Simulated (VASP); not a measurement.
Input of a VASP 6.6.1 run:

POSCAR

```
Si11GeO23
1.0
   -2.5104095100      4.3481568300      5.5092742100
    5.0208190300      0.0000000000      5.5092742100
    5.0208190300      8.6963136500      0.0000000000
Si O Ge
11 23 1
Direct
    0.4018668500      0.9412005900      0.0421268500
    0.9415623200      0.4144203200      0.2920556600
   -0.0019540800      0.0021246300      0.2629982600
    0.5086856500      0.5198684800      0.0143823000
    0.0683424200      0.5740829100      0.4595483400
    0.5945265500      0.0905788000      0.2001052900
    0.3782909900      0.9486378400      0.5277862400
    0.9114339900      0.4264584100      0.8043926000
   -0.0168579600      0.0166057500      0.7616538300
    0.1024007800      0.5783810100      0.9552012400
    0.5850917500      0.0161038200      0.7118035400
    0.1113484500      0.4368056200      0.3551066800
    0.5595780900      1.0068933100      0.0826980100
    0.0770479600      0.7969980100      0.3841316600
    0.5766898500      0.3253871900      0.1382532800
    0.1772700900      0.0340801500      0.1184456100
    0.7426190400      0.5421710000      0.3891089800
    0.3976152600      0.3365567000      0.5465393300
    0.8101438100      0.9787282000      0.2300559600
    0.4426446200      0.7047215200      0.0858836900
    0.9341979500      0.1875229000      0.3345958100
    0.4265288500      0.0461739000      0.3544474000
    0.9640264100      0.5273496000      0.1226598300
    0.0774055400      0.4505516000      0.8619997400
    0.5609782000      0.9355866000      0.5934948200
    0.0328463500      0.8118443800      0.8803238700
    0.1663785700      0.0488599000      0.6179614900
    0.6937289500      0.5520155600      0.8689961000
    0.3298845500      0.5124566400      0.9599228300
    0.7979807600      1.0301453500      0.6966786100
    0.3722884400      0.7169548600      0.5634021100
    0.9126724900      0.1986641600      0.8350693500
    0.4251969400      0.0230687400      0.8617493500
    0.9556957000      0.5248178700      0.6250861900
    0.5133913200      0.5171062900      0.4980532700
```

The input INCAR.step1:

```
ALGO = Normal
EDIFF = 1E-5
ENCUT = 520
GGA = PE
GGA_COMPAT = F
ISIF = 2
ISMEAR = -1
LASPH = T
LCHARG = F
LREAL = Auto
LWAVE = T
NBANDS = 121
NELECT = 194.0
NELM = 120
PREC = Accurate
SIGMA = 0.01
```

Contents of INCAR.step2:

```
AEXX = 0.25
ALGO = Normal
EDIFF = 1E-6
ENCUT = 520
GGA = PE
GGA_COMPAT = F
ISIF = 2
ISMEAR = -1
ISTART = 1
LASPH = T
LCHARG = F
LHFCALC = T
LREAL = Auto
LWAVE = F
NBANDS = 121
NELECT = 194.0
NELM = 120
PREC = Accurate
PRECFOCK = Fast
SIGMA = 0.01
```

KPOINTS

```
k-points
0
Gamma
  1 1 1
```

Potentials or basis: VASP PAW PBE potentials, release 64 (Si, O, Ge_d).

Launch:

```sh
$ cat potpaw_PBE.64/Si/POTCAR potpaw_PBE.64/O/POTCAR potpaw_PBE.64/Ge_d/POTCAR > POTCAR
$ cp INCAR.step1 INCAR
$ mpirun -np 1 vasp_gam > vasp.out
$ cp INCAR.step2 INCAR
$ mpirun -np 1 vasp_gam > vasp.out
```

What does it give for the largest force?

0.880 eV/Å.

Forces in eV/Å, atoms in the order of the input:
```
Si   0.037 -0.051 -0.003
Si   0.042 -0.007  0.044
Si   0.026 -0.012 -0.002
Si   0.014  0.019  0.009
Si   0.155 -0.104 -0.143
Si  -0.018  0.024 -0.008
Si   0.037 -0.010 -0.046
Si  -0.043 -0.031  0.021
Si   0.025 -0.002  0.046
Si  -0.015  0.000 -0.027
Si  -0.154  0.042 -0.088
O    0.548 -0.103 -0.106
O    0.275  0.012 -0.215
O   -0.162 -0.151 -0.301
O   -0.145 -0.284 -0.160
O   -0.129  0.311 -0.155
O   -0.022  0.035 -0.606
O    0.174  0.072  0.859
O    0.263  0.002  0.215
O   -0.106 -0.315  0.150
O   -0.149 -0.250  0.237
O   -0.191  0.251  0.097
O   -0.218  0.230  0.087
O    0.395 -0.135 -0.079
O    0.476  0.023 -0.085
O   -0.161 -0.150 -0.020
O   -0.158  0.240 -0.186
O   -0.136  0.293 -0.218
O    0.265  0.106  0.065
O    0.226  0.076 -0.247
O   -0.561 -0.095  0.299
O   -0.137 -0.234  0.233
O   -0.367  0.214  0.193
O   -0.259  0.018  0.154
Ge   0.173 -0.034 -0.014
```

Caveat: the k points lie up to 0.92 Å⁻¹ apart, too coarse for converged energies, forces and pressures; the cell carries a net charge on a neutralising background, which shifts energy and pressure; the PAW data sets were made with another functional, which shifts forces and pressure a little.

The PBE0 single point behind this (35 atoms in its input) took 7.1 min of wall time on one MPI rank of virtual AMD Turin. The host was shared with other jobs.
